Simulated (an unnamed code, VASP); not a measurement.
Two plane-wave programs on BN

```
B N
1.0
     2.54397    0.00000    0.00000
    -1.27198    2.20314    0.00000
     0.00000    0.00000    4.20774
B N
2 2
Direct
  0.75435 0.39752 0.99980
  0.33333 0.66667 0.49980
  0.66667 0.33333 0.62520
  0.33333 0.66667 0.12520
```

Alike in both runs: task single point; functional r2SCAN; k mesh 12 × 12 × 6; occupations gaussian, width 0.05 eV; no spin polarisation.

|  | VASP | unnamed code |
| --- | --- | --- |
| version | VASP 6.6.1 | unnamed code |
| potentials or method | VASP PAW PBE potentials, release 64 (B, N) | scalar-relativistic, plane waves, PAW |
| plane-wave cutoff (eV) | 520 | 500 |
| valence electrons in the cell | 16 | 16 |

VASP gave:

| Quantity | Value |
| --- | --- |
| gap on the k mesh at the Fermi level (eV) | 4.79 |
| least direct gap on the mesh (eV) | 7.37 |
| pressure (GPa) | 8.3 |
| traceless stress, the component that is largest in VASP (GPa) | 6.33 |
| rms of the force components (eV/Å) | 2.388 |

What did the unnamed code give for the same quantities?

gap on the k mesh at the Fermi level (eV): 4.81; least direct gap on the mesh (eV): 7.37; pressure (GPa): 7.4; traceless stress, the component that is largest in VASP (GPa): 6.26; rms of the force components (eV/Å): 2.393.

VASP's potentials were made for PBE, not for r2SCAN. Atom by atom the forces differ by 0.006 eV/Å (rms over components). The functional is the same, so the differences come from potentials, cutoffs and numerics.

Time and hardware:

- unnamed code: 25 s of wall time on 1 thread of an Arm Neoverse V2, started by `dft run input.yaml --threads 1 --pin off --max-ram 2560MiB --backend cpu --events-out ev --progress --plain --runs-dir out`.

Each time is that of a single run on a shared host, so it is rough. A run may also have computed things that aren't shown. The unnamed code was a development build. These times show the scale of the cost.
